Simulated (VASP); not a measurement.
# GaF (F-43m) in VASP: further runs, part 2 of 2

VASP 6.6.1. Earlier steps stand in the parts before.

**4. Dielectric tensor, PBEsol**

File INCAR:

```
SYSTEM = GaF
PREC = Accurate ; ENCUT = 520
EDIFF = 1E-8 ; ISMEAR = 0
SIGMA = 0.01 ; LREAL = .FALSE.
LASPH = .TRUE. ; NELM = 120
ALGO = Normal ; ISIF = 2
LWAVE = .FALSE. ; LCHARG = .FALSE.
GGA = PS ; LEPSILON = .TRUE.
GGA_COMPAT = .FALSE.
```

File KPOINTS:

```
regular mesh
0
G
  9 9 9
  0 0 0
```

File POSCAR:

```
GaF
1.0
    0.0000000000      2.5769602800      2.5769602800
    2.5769602800      0.0000000000      2.5769602800
    2.5769602800      2.5769602800      0.0000000000
Ga F
1 1
Direct
    0.2500000000      0.2500000000      0.2500000000
    0.0000000000      0.0000000000      0.0000000000
```

Potentials or basis: VASP PAW PBE potentials, release 64 (Ga_d, F).

The run is started by

```sh
> cat potpaw_PBE.64/Ga_d/POTCAR potpaw_PBE.64/F/POTCAR > POTCAR
> mpirun -np 1 vasp_std > vasp.out
```

OUTCAR:

```text
SYSTEM = GaF
   PREC = Accurate
   ENCUT = 520
   EDIFF = 1E-8
   ISMEAR = 0
   LREAL = .FALSE.
   LASPH = .TRUE.
   NELM = 120
   ISIF = 2
   GGA = PS
   LEPSILON = .TRUE.

 ion  position               nearest neighbor table
   1  0.250  0.250  0.250-   2 2.23   2 2.23   2 2.23   2 2.23
   2  0.000  0.000  0.000-   1 2.23   1 2.23   1 2.23   1 2.23

  LATTYP: Found a face centered cubic cell.
 ALAT       =     5.1539205600

  Lattice vectors:

 A1 = (   0.0000000000,   2.5769602800,   2.5769602800)
 A2 = (   2.5769602800,   0.0000000000,   2.5769602800)
 A3 = (   2.5769602800,   2.5769602800,   0.0000000000)

Analysis of symmetry for initial positions (statically):
=====================================================================
 Subroutine PRICEL returns:
 Original cell was already a primitive cell.

 Routine SETGRP: Setting up the symmetry group for a
 face centered cubic supercell.

 Subroutine GETGRP returns: Found 24 space group operations
 (whereof 24 operations were pure point group operations)
 out of a pool of 48 trial point group operations.

The static configuration has the point symmetry T_d .

Analysis of symmetry for dynamics (positions and initial velocities):
=====================================================================
 Subroutine PRICEL returns:
 Original cell was already a primitive cell.

 Routine SETGRP: Setting up the symmetry group for a
 face centered cubic supercell.

 Subroutine GETGRP returns: Found 24 space group operations
 (whereof 24 operations were pure point group operations)
 out of a pool of 48 trial point group operations.

The dynamic configuration has the point symmetry T_d .

 Subroutine INISYM returns: Found 24 space group operations
 (whereof 24 operations are pure point group operations),
 and found     1 'primitive' translations

----------------------------------------------------------------------------------------

                                     Primitive cell

  volume of cell :      34.2258

  direct lattice vectors                    reciprocal lattice vectors
     0.000000000  2.576960280  2.576960280    -0.194027050  0.194027050  0.194027050
     2.576960280  0.000000000  2.576960280     0.194027050 -0.194027050  0.194027050
     2.576960280  2.576960280  0.000000000     0.194027050  0.194027050 -0.194027050

  length of vectors
     3.644372178  3.644372178  3.644372178     0.336064708  0.336064708  0.336064708

  position of ions in fractional coordinates (direct lattice)
     0.250000000  0.250000000  0.250000000
     0.000000000  0.000000000  0.000000000

  ion indices of the primitive-cell ions
   primitive index   ion index
                 1           1
                 2           2

[... 513 lines left out ...]
      1     -21.2579      2.00000
      2     -11.4579      2.00000
      3     -11.4064      2.00000
      4     -11.4064      2.00000
      5     -11.3811      2.00000
      6     -11.3722      2.00000
      7      -4.7821      2.00000
      8      -3.3008      2.00000
      9      -3.3008      2.00000
     10       2.5510      2.00000
     11       4.0406      0.00000
     12       9.1540      0.00000
     13       9.1540      0.00000
     14       9.4627      0.00000

 [... further k-points ...]

  FORCE on cell =-STRESS in cart. coord.  units (eV):
  Direction    XX          YY          ZZ          XY          YZ          ZX
  --------------------------------------------------------------------------------------
  -------------------------------------------------------------------------------------
  Total        2.3205775      2.3205775      2.3205775      0.0000000     -0.0000000      0.0000000
  in kB      108.6309289    108.6309289    108.6309289      0.0000000     -0.0000000      0.0000000
  external PRESSURE =     108.6309289 kB  Pullay stress =       0.0000000 kB

 VOLUME and BASIS-vectors are now :
 -----------------------------------------------------------------------------
  energy-cutoff  :      520.00
  volume of cell :       34.23
      direct lattice vectors                 reciprocal lattice vectors
     0.000000000  2.576960280  2.576960280    -0.194027050  0.194027050  0.194027050
     2.576960280  0.000000000  2.576960280     0.194027050 -0.194027050  0.194027050
     2.576960280  2.576960280  0.000000000     0.194027050  0.194027050 -0.194027050

 POSITION                                       TOTAL-FORCE (eV/Angst)
 -----------------------------------------------------------------------------------
      1.28848      1.28848      1.28848        -0.000000     -0.000000     -0.000000
      0.00000      0.00000      0.00000         0.000000      0.000000      0.000000
 -----------------------------------------------------------------------------------
    total drift:                                0.000000      0.000000      0.000001

  FREE ENERGIE OF THE ION-ELECTRON SYSTEM (eV)
  ---------------------------------------------------
  free  energy   TOTEN  =        -7.6265061273 eV

  energy  without entropy=       -7.6265061273  energy(sigma->0) =       -7.62650613

 HEAD OF MICROSCOPIC STATIC DIELECTRIC TENSOR (INDEPENDENT PARTICLE, excluding Hartree and local field effects)
 ------------------------------------------------------
          11.058217    -0.000000     0.000000
           0.000000    11.058217    -0.000000
           0.000000     0.000000    11.058217
 ------------------------------------------------------

 Free energy of the ion-electron system (eV)
  ---------------------------------------------------
  ---------------------------------------------------
  free energy    TOTEN  =        -0.91644763 eV

  energy without entropy =       -0.91644763

------------------------ aborting loop because EDIFF is reached ----------------------------------------

--------------------------------------- Ionic step        2  -------------------------------------------

------------------------ aborting loop because EDIFF is reached ----------------------------------------

--------------------------------------- Ionic step        3  -------------------------------------------

 Free energy of the ion-electron system (eV)
  ---------------------------------------------------
  ---------------------------------------------------
  free energy    TOTEN  =        -0.91645658 eV

  energy without entropy =       -0.91645658

------------------------ aborting loop because EDIFF is reached ----------------------------------------

 PIEZOELECTRIC TENSOR FIELD DIRECTION 3  (e Angst)
 -----------------------------------------------------------------------------
     0.00621  3.48402  0.00000           ( -0.00000  0.04127  0.00000)
     3.48402  0.00621  0.00000           (  0.04127 -0.00000  0.00000)
     0.00000  0.00000  0.00032           (  0.00000  0.00000  0.00000)

 PIEZOELECTRIC TENSOR FIELD DIRECTION 3  (C/m^2)
 -----------------------------------------------------------------------------
     0.00291  1.63094  0.00000
     1.63094  0.00291  0.00000
     0.00000  0.00000  0.00015

 MACROSCOPIC STATIC DIELECTRIC TENSOR (including local field effects in DFT)
 ------------------------------------------------------
           9.872560    -0.000000     0.000000
          -0.000000     9.872560     0.000000
          -0.000000    -0.000000     9.872560
 ------------------------------------------------------

 PIEZOELECTRIC TENSOR (including local field effects)  for field in x, y, z        (e  Angst)
          XX          YY          ZZ          XY          YZ          ZX
  --------------------------------------------------------------------------------
  x    -0.00000    -0.00000     0.00000    -0.00000     3.49200    -0.00000
  y    -0.00000     0.00000     0.00000     0.00000     0.00000     3.49200
  z    -0.00000     0.00000    -0.00000     3.49200     0.00000    -0.00000

 PIEZOELECTRIC TENSOR (including local field effects)  for field in x, y, z        (C/m^2)
          XX          YY          ZZ          XY          YZ          ZX
  --------------------------------------------------------------------------------
  x    -0.00000    -0.00000     0.00000    -0.00000     1.63467    -0.00000
  y    -0.00000     0.00000     0.00000     0.00000     0.00000     1.63467
  z    -0.00000     0.00000    -0.00000     1.63467     0.00000    -0.00000

 BORN EFFECTIVE CHARGES (including local field effects) (in |e|, cummulative output)
 ---------------------------------------------------------------------------------
 ion    1
    1     1.31880     0.00000     0.00000
    2     0.00000     1.31880     0.00000
    3     0.00000     0.00000     1.31880
 ion    2
    1    -1.31880     0.00000     0.00000
    2    -0.00000    -1.31880    -0.00000
    3    -0.00000    -0.00000    -1.31880
```

It took 6.8 min on 1 thread of Intel Xeon 8481C, shared host; peak memory 0.29 GiB.

Results:

```yaml
Band_gap_on_the_k_mesh: 0.92 eV
Electronic_dielectric_tensor_diagonal: 9.87
Born_charges_mean_of_the_diagonal: Ga +1.32; F -1.32 e
```

Electronic dielectric tensor:
```
9.87 0.00 0.00
0.00 9.87 0.00
0.00 0.00 9.87
```

Born effective charge tensors (e):
atom 1, Ga
```
1.32 0.00 0.00
0.00 1.32 0.00
0.00 0.00 1.32
```
atom 2, F
```
-1.32  0.00  0.00
 0.00 -1.32  0.00
 0.00  0.00 -1.32
```

Caveat: the PAW data sets were made with another functional, which shifts forces and pressure a little; an odd mesh through Γ misses points on the zone boundary, where band edges can lie.
